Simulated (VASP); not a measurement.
# CdSe (P6_3mc) in VASP: further runs

Runs on CdSe. Level: LDA. Tasks: single point.

Everything below comes from runs of VASP 6.6.1. Logs are shortened: lines on timing, memory, paths and dates and some standing lists are left out, and cuts for length are marked.

**1. The cell of the first run**

The structure is hexagonal, space group P6_3mc (No. 186). Conventional cell: a = 4.232 Å, b = 4.232 Å, c = 7.045 Å, α = 90.00°, β = 90.00°, γ = 120.00°. Cd (site symmetry 3m) has 4 Se at 2.61 to 2.62 Å within 3.4 Å. Se (site symmetry 3m) has 4 Cd at 2.61 to 2.62 Å within 3.4 Å.

**2. Single point, LDA (strained cell)**

INCAR

```
SYSTEM = CdSe
PREC = Accurate ; ENCUT = 500
EDIFF = 1E-6 ; ISMEAR = 0
SIGMA = 0.02 ; LREAL = .False.
LASPH = .True. ; NELM = 120
ALGO = Normal ; ISIF = 2
LWAVE = .False. ; LCHARG = .False.
GGA = CA ; NBANDS = 26
GGA_COMPAT = .False.
```

KPOINTS

```
Automatic mesh
0
Gamma
  9 9 4
  0 0 0
```

POSCAR

```
CdSe
1.0
    4.2315821836      0.0000000000      0.0000000000
   -2.1157910918      3.6646576692      0.0000000000
    0.0000000000      0.0000000000      7.0452034395
Cd Se
2 2
Direct
    0.3333333333      0.6666666667      0.0023179957
    0.6666666667      0.3333333333      0.5023179957
    0.3333333333      0.6666666667      0.3736820043
    0.6666666667      0.3333333333      0.8736820043
```

Potentials or basis: VASP PAW LDA potentials, release 64 (Cd, Se).

Run with:

```console
$ cat potpaw_LDA.64/Cd/POTCAR potpaw_LDA.64/Se/POTCAR > POTCAR
$ mpirun -np 1 vasp_std > vasp.out
```

OUTCAR:

```text
SYSTEM = CdSe
   PREC = Accurate
   ENCUT = 500
   EDIFF = 1E-6
   ISMEAR = 0
   LREAL = .False.
   LASPH = .True.
   NELM = 120
   ISIF = 2
   GGA = CA

 ion  position               nearest neighbor table
   1  0.333  0.667  0.002-   4 2.61   4 2.61   4 2.61   3 2.62
   2  0.667  0.333  0.502-   3 2.61   3 2.61   3 2.61   4 2.62
   3  0.333  0.667  0.374-   2 2.61   2 2.61   2 2.61   1 2.62
   4  0.667  0.333  0.874-   1 2.61   1 2.61   1 2.61   2 2.62

  LATTYP: Found a hexagonal cell.
 ALAT       =     4.2315821836
 C/A-ratio  =     1.6649099873

  Lattice vectors:

 A1 = (   4.2315821836,   0.0000000000,   0.0000000000)
 A2 = (  -2.1157910918,   3.6646576692,   0.0000000000)
 A3 = (   0.0000000000,   0.0000000000,   7.0452034395)

Analysis of symmetry for initial positions (statically):
=====================================================================
 Subroutine PRICEL returns:
 Original cell was already a primitive cell.

 Routine SETGRP: Setting up the symmetry group for a
 hexagonal supercell.

 Subroutine GETGRP returns: Found 12 space group operations
 (whereof  6 operations were pure point group operations)
 out of a pool of 24 trial point group operations.

The static configuration has the point symmetry C_3v.
 The point group associated with its full space group is C_6v.

Analysis of symmetry for dynamics (positions and initial velocities):
=====================================================================
 Subroutine PRICEL returns:
 Original cell was already a primitive cell.

 Routine SETGRP: Setting up the symmetry group for a
 hexagonal supercell.

 Subroutine GETGRP returns: Found 12 space group operations
 (whereof  6 operations were pure point group operations)
 out of a pool of 24 trial point group operations.

The dynamic configuration has the point symmetry C_3v.
 The point group associated with its full space group is C_6v.

 Subroutine INISYM returns: Found 12 space group operations
 (whereof  6 operations are pure point group operations),
 and found     1 'primitive' translations

----------------------------------------------------------------------------------------

                                     Primitive cell

  volume of cell :     109.2521

  direct lattice vectors                    reciprocal lattice vectors
     4.231582184  0.000000000  0.000000000     0.236318227  0.136438392  0.000000000
    -2.115791092  3.664657669  0.000000000     0.000000000  0.272876784  0.000000000
     0.000000000  0.000000000  7.045203439     0.000000000  0.000000000  0.141940543

  length of vectors
     4.231582184  4.231582184  7.045203439     0.272876784  0.272876784  0.141940543

  position of ions in fractional coordinates (direct lattice)
     0.333333333  0.666666667  0.002317996
     0.666666667  0.333333333  0.502317996
     0.333333333  0.666666667  0.373682004
     0.666666667  0.333333333  0.873682004

  ion indices of the primitive-cell ions
   primitive index   ion index
                 1           1
                 2           2
                 3           3
                 4           4

----------------------------------------------------------------------------------------

 KPOINTS: Automatic mesh

Automatic generation of k-mesh.
 Grid dimensions read from file:
 generate k-points for:    9    9    4

 Generating k-lattice:

  Cartesian coordinates                     Fractional coordinates (reciprocal lattice)
     0.026257581  0.015159821  0.000000000     0.111111111 -0.000000000  0.000000000
     0.000000000  0.030319643  0.000000000     0.000000000  0.111111111  0.000000000
     0.000000000  0.000000000  0.035485136     0.000000000  0.000000000  0.250000000

  Length of vectors
     0.030319643  0.030319643  0.035485136

  Shift w.r.t. Gamma in fractional coordinates (k-lattice)
     0.000000000  0.000000000  0.000000000

 Subroutine IBZKPT returns following result:
 ===========================================

 Found     36 irreducible k-points:

 Following reciprocal coordinates:
            Coordinates               Weight
  0.000000  0.000000  0.000000      1.000000
  0.111111  0.000000  0.000000      6.000000
  0.222222  0.000000  0.000000      6.000000
  0.333333  0.000000  0.000000      6.000000
  0.444444  0.000000  0.000000      6.000000
  0.111111  0.111111  0.000000      6.000000
[... 16 lines left out ...]
  0.333333  0.222222  0.250000     24.000000
  0.333333  0.333333  0.250000      4.000000
 [... further k-points ...]
   k-points           NKPTS =     36   k-points in BZ     NKDIM =     36   number of bands    NBANDS=     26
   number of dos      NEDOS =    301   number of ions     NIONS =      4
   total plane-waves  NPLWV =  55296
   dimension x,y,z NGX =    32 NGY =   32 NGZ =   54
   dimension x,y,z NGXF=    64 NGYF=   64 NGZF=  108
   ions per type =               2   2
   NGX,Y,Z   is equivalent  to a cutoff of  12.57, 12.57, 12.74 a.u.
   NGXF,Y,Z  is equivalent  to a cutoff of  25.14, 25.14, 25.48 a.u.
 SYSTEM =  CdSe
   PREC   = accura    normal or accurate (medium, high low for compatibility)
   ISTART =      0    job   : 0-new  1-cont  2-samecut
   ICHARG =      2    charge: 1-file 2-atom 10-const
   ISPIN  =      1    spin polarized calculation?
   LNONCOLLINEAR =      F non collinear calculations
   LSORBIT =      F    spin-orbit coupling
   LASPH  =      T    aspherical Exc in radial PAW
   ENCUT  =  500.0 eV  36.75 Ry    6.06 a.u.   7.72  7.72 12.85*2*pi/ulx,y,z
   NELM   =    120;   NELMIN=  2; NELMDL= -5     # of ELM steps
   EDIFF  = 0.1E-05   stopping-criterion for ELM
   LREAL  =      F    real-space projection
   EDIFFG = 0.1E-04   stopping-criterion for IOM
   NSW    =      0    number of steps for IOM
   IBRION =     -1    ionic relax: 0-MD 1-quasi-New 2-CG
   NFREE  =      0    steps in history (QN), initial steepest desc. (CG)
   ISIF   =      2    stress and relaxation
   ISYM   =      2    0-nonsym 1-usesym 2-fastsym
   POTIM  = 0.5000    time-step for ionic-motion
   TEBEG  =    0.0;   TEEND  =   0.0 temperature during run
   PSTRESS=    0.0 pullay stress
   NELECT =      36.0000    total number of electrons
   NUPDOWN=      -1.0000    fix difference up-down
   EMIN   =  10.00;   EMAX   =-10.00  energy-range for DOS
   EFERMI =   0.00;   METHOD = LEGACY
   ISMEAR =     0;   SIGMA  =   0.02  broadening in eV -4-tet -1-fermi 0-gaus
   EFERMI_NEDOS =   21; number of points for ismear=-14 and -15
   IALGO  =     38    algorithm
   IMIX   =      4    mixing-type and parameters
     AMIX     =   0.40;   BMIX     =  1.00
     AMIX_MAG =   1.60;   BMIX_MAG =  1.00
  volume/ion in A,a.u.               =      27.31       184.32
  Fermi-wavevector in a.u.,A,eV,Ry     =   1.130748  2.136804 17.396281  1.278591
  Thomas-Fermi vector in A             =   2.267445
   LORBIT       =      0    0 simple, 1 ext, 2 COOP (PROOUT), +10 PAW based schemes
   GGA     = CA    functional components
   LHFCALC =     F    Hartree Fock is set to
   AEXX    =    0.0000 exact exchange contribution
   IVDW    =     0    specifies the selected vdW correction
   LEPSILON=     F    determine dielectric tensor
   LRPA    =     F    only Hartree local field effects (RPA)
 non-spin polarized calculation
 Gauss-broadening in eV      SIGMA  =   0.02
  energy-cutoff  :      500.00
  volume of cell :      109.25
 maximum number of plane-waves:      2804
 NGX is ok and might be reduce to    32

 number of electron      36.0000005 magnetization

 Free energy of the ion-electron system (eV)
  ---------------------------------------------------
  ext. energy  EPLUGINS =         0.00000000
  ---------------------------------------------------
  free energy    TOTEN  =       -13.51591685 eV

  energy without entropy =      -13.51591685  energy(sigma->0) =      -13.51591685

 E-fermi :   1.1986     XC(G=0):  -9.4170

 val. band max:        1.0915782927   @ k =   0.0000   0.0000   0.0000
 cond. band min:       1.5310624586   @ k =   0.0000   0.0000   0.0000
 fundamental gap:      0.4394841659
 Fermi energy:         1.1986109346

 k-point     1 :       0.0000    0.0000    0.0000
  band No.  band energies     occupation
      1     -11.7617      2.00000
      2     -11.3615      2.00000
      3      -7.0014      2.00000
      4      -6.9813      2.00000
      5      -6.9813      2.00000
      6      -6.9068      2.00000
[... 18 lines left out ...]
     25       8.0516      0.00000
     26       8.5287      0.00000

 k-point     2 :       0.1111    0.0000    0.0000
  band No.  band energies     occupation
      1     -11.7194      2.00000
      2     -11.3412      2.00000
      3      -6.9862      2.00000
      4      -6.9665      2.00000
      5      -6.9545      2.00000
      6      -6.8891      2.00000
[... 18 lines left out ...]
     25       8.3176      0.00000
     26       8.3524      0.00000

 k-point     3 :       0.2222    0.0000    0.0000
  band No.  band energies     occupation
      1     -11.6081      2.00000
      2     -11.2924      2.00000
      3      -6.9510      2.00000
      4      -6.9331      2.00000
      5      -6.8754      2.00000
      6      -6.8330      2.00000
[... 18 lines left out ...]
     25       8.1992      0.00000
     26       8.8974      0.00000

 k-point     4 :       0.3333    0.0000    0.0000
  band No.  band energies     occupation
      1     -11.4710      2.00000
      2     -11.2449      2.00000
      3      -6.9187      2.00000
      4      -6.9041      2.00000
      5      -6.7989      2.00000
      6      -6.7743      2.00000
[... 18 lines left out ...]
     25       8.6798      0.00000
     26       9.2911      0.00000
[... 496 lines left out ...]
      1     -11.3768      2.00000
      2     -11.2529      2.00000
      3      -6.8966      2.00000
      4      -6.8720      2.00000
      5      -6.7957      2.00000
      6      -6.7800      2.00000
[... 18 lines left out ...]
     25       8.4730      0.00000
     26       9.4027      0.00000

 k-point    23 :       0.3333    0.2222    0.2500
  band No.  band energies     occupation
      1     -11.2995      2.00000
      2     -11.2375      2.00000
      3      -6.8961      2.00000
      4      -6.8434      2.00000
      5      -6.7857      2.00000
      6      -6.7562      2.00000
[... 18 lines left out ...]
     25       9.1052      0.00000
     26       9.5632      0.00000

 k-point    24 :       0.3333    0.3333    0.2500
  band No.  band energies     occupation
      1     -11.2527      2.00000
      2     -11.2527      2.00000
      3      -6.9010      2.00000
      4      -6.8032      2.00000
      5      -6.8032      2.00000
      6      -6.7507      2.00000
[... 18 lines left out ...]
     25       9.6869      0.00000
     26       9.6869      0.00000

 [... further k-points ...]
[... 5 lines left out ...]
  --------------------------------------------------------------------------------------
  -------------------------------------------------------------------------------------
  Total        0.2330457      0.2330457     -0.3959589      0.0000000      0.0000000      0.0000000
  in kB        3.4176058      3.4176058     -5.8067208      0.0000000      0.0000000      0.0000000
  external PRESSURE =       0.3428303 kB  Pullay stress =       0.0000000 kB

 VOLUME and BASIS-vectors are now :
 -----------------------------------------------------------------------------
  energy-cutoff  :      500.00
  volume of cell :      109.25
      direct lattice vectors                 reciprocal lattice vectors
     4.231582184  0.000000000  0.000000000     0.236318227  0.136438392  0.000000000
    -2.115791092  3.664657669  0.000000000     0.000000000  0.272876784  0.000000000
     0.000000000  0.000000000  7.045203439     0.000000000  0.000000000  0.141940543

 POSITION                                       TOTAL-FORCE (eV/Angst)
 -----------------------------------------------------------------------------------
     -0.00000      2.44311      0.01633        -0.000000     -0.000000      0.003449
      2.11579      1.22155      3.53893        -0.000000      0.000000      0.003449
     -0.00000      2.44311      2.63267         0.000000      0.000000     -0.003449
      2.11579      1.22155      6.15527         0.000000      0.000000     -0.003449
 -----------------------------------------------------------------------------------
    total drift:                               -0.000000      0.000000     -0.001853

  FREE ENERGIE OF THE ION-ELECTRON SYSTEM (eV)
  ---------------------------------------------------
  free  energy   TOTEN  =       -13.5159168490 eV

  energy  without entropy=      -13.5159168490  energy(sigma->0) =      -13.51591685
```

Wall time 2.3 min (1 thread of Intel Xeon 8259CL, shared host); peak memory 0.2 GiB.

Results:

- Free energy: -13.5159 eV
- Pressure: 0.0 GPa
- Largest force: 0.003 eV/Å
- Band gap on the k mesh: 0.44 eV

Forces in eV/Å, atoms in the order of the input:
```
Cd   0.000  0.000  0.003
Cd   0.000  0.000  0.003
Se   0.000  0.000 -0.003
Se   0.000  0.000 -0.003
```

Levels at points of the mesh, in eV from the valence-band top:
| k point | band 14 | band 15 | band 16 | band 17 | band 18 | band 19 | band 20 | band 21 | band 22 | band 23 |
| --- | --- | --- | --- | --- | --- | --- | --- | --- | --- | --- |
| (0.00, 0.00, 0.00) | -0.80 | -0.80 | -0.15 | 0.00 | 0.00 | 0.44 | 2.16 | 5.77 | 5.77 | 5.81 |
| (0.00, 0.00, 0.50) | -2.93 | -0.42 | -0.42 | -0.42 | -0.42 | 2.26 | 2.26 | 5.65 | 5.65 | 6.20 |

Caveat: the cell differs from its parent crystal (strained cell); semilocal functionals underestimate gaps, and a narrow one can read as zero.

**3. Single point, LDA (strained cell)**

INCAR

```
SYSTEM = CdSe
PREC = Accurate
ENCUT = 500
EDIFF = 1E-6
ISMEAR = 0
SIGMA = 0.02
LREAL = .FALSE.
LASPH = .TRUE.
NELM = 120
ALGO = Normal
ISIF = 2
LWAVE = .FALSE.
LCHARG = .TRUE.
LELF = .TRUE.
LVHAR = .TRUE.
NBANDS = 26
GGA_COMPAT = .FALSE.
```

KPOINTS

```
regular mesh
0
G
  9 9 4
  0 0 0
```

POSCAR

```
CdSe
1.0
    4.2277137541      0.0000000000      0.0000000000
   -2.1138568770      3.6613075110      0.0000000000
    0.0000000000      0.0000000000      7.0452034395
Cd Se
2 2
Direct
    0.3333333333      0.6666666667      0.0024078450
    0.6666666667      0.3333333333      0.5024078450
    0.3333333333      0.6666666667      0.3735921550
    0.6666666667      0.3333333333      0.8735921550
```

Potentials or basis: VASP PAW LDA potentials, release 64 (Cd, Se).

Run with:

```console
$ cat potpaw_LDA.64/Cd/POTCAR potpaw_LDA.64/Se/POTCAR > POTCAR
$ mpirun -np 1 vasp_std > vasp.out
```

It took 2 min on 1 thread of Intel Xeon 8259CL, shared host; peak memory 0.2 GiB.

It converged, with:

- Free energy: -13.5154 eV
- Pressure: 0.1 GPa
- Largest force: 0.005 eV/Å
- Band gap on the k mesh: 0.44 eV

Forces on the atoms (eV/Å):
```
Cd   0.000  0.000  0.005
Cd   0.000  0.000  0.005
Se   0.000  0.000 -0.005
Se   0.000  0.000 -0.005
```

Stress tensor (GPa, compression positive):
```
 0.46  0.00  0.00
 0.00  0.46  0.00
 0.00  0.00 -0.51
```

Levels at points of the mesh, in eV from the valence-band top:
| k point | band 16 | band 17 | band 18 | band 19 | band 20 | band 21 |
| --- | --- | --- | --- | --- | --- | --- |
| (0.00, 0.00, 0.00) | -0.15 | 0.00 | 0.00 | 0.44 | 2.16 | 5.77 |
| (0.00, 0.00, 0.50) | -0.42 | -0.42 | -0.42 | 2.26 | 2.26 | 5.65 |

Caveat: the cell differs from its parent crystal (strained cell); semilocal functionals underestimate gaps, and a narrow one can read as zero.
